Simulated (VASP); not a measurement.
A run of VASP 6.6.1 is set up as follows.

File INCAR:

```
SYSTEM = CdH2O2
PREC = Accurate ; ENCUT = 600
EDIFF = 1E-6 ; ISMEAR = 0
SIGMA = 0.01 ; LREAL = .FALSE.
LASPH = .TRUE. ; NELM = 120
ALGO = Normal ; ISIF = 2
LWAVE = .FALSE. ; LCHARG = .TRUE.
GGA = PS ; LELF = .TRUE.
LVHAR = .TRUE. ; NBANDS = 21
GGA_COMPAT = .FALSE.
```

File KPOINTS:

```
regular mesh
0
G
  4 4 3
  0 0 0
```

File POSCAR:

```
CdH2O2
1.0
    3.8398220000      0.0000000000      0.0000000000
   -1.9199110000      3.3253830000      0.0000000000
    0.0000000000      0.0000000000      4.4413930000
Cd H O
1 2 2
Direct
    0.3333333333      0.6666666667      0.9873000000
    0.0000000000      0.0000000000      0.0080770000
    0.6666666667      0.3333333333      0.4318850000
    0.0000000000      0.0000000000      0.8011940000
    0.6666666667      0.3333333333      0.2118940000
```

Potentials or basis: VASP PAW PBE potentials, release 64 (Cd, H, O).

Launch:

```console
$ cat potpaw_PBE.64/Cd/POTCAR potpaw_PBE.64/H/POTCAR potpaw_PBE.64/O/POTCAR > POTCAR
$ mpirun -np 1 vasp_std > vasp.out
```

Q: Predict the pressure.

A: 0.0 GPa.

Q: What does it give for the largest force?

A: 3.968 eV/Å.

Forces in eV/Å, atoms in the order of the input:
```
Cd   0.000  0.000  0.014
H    0.000  0.000  3.968
H    0.000  0.000  0.132
O    0.000  0.000 -3.716
O    0.000  0.000 -0.399
```

Caveat: the k points lie up to 0.47 Å⁻¹ apart; the PAW data sets were made with another functional, which shifts forces and pressure a little.

The PBEsol single point behind this (5 atoms in its input) took 14 s of wall time on one MPI rank of Intel Xeon (Emerald Rapids). The host was shared, so the time is rough.
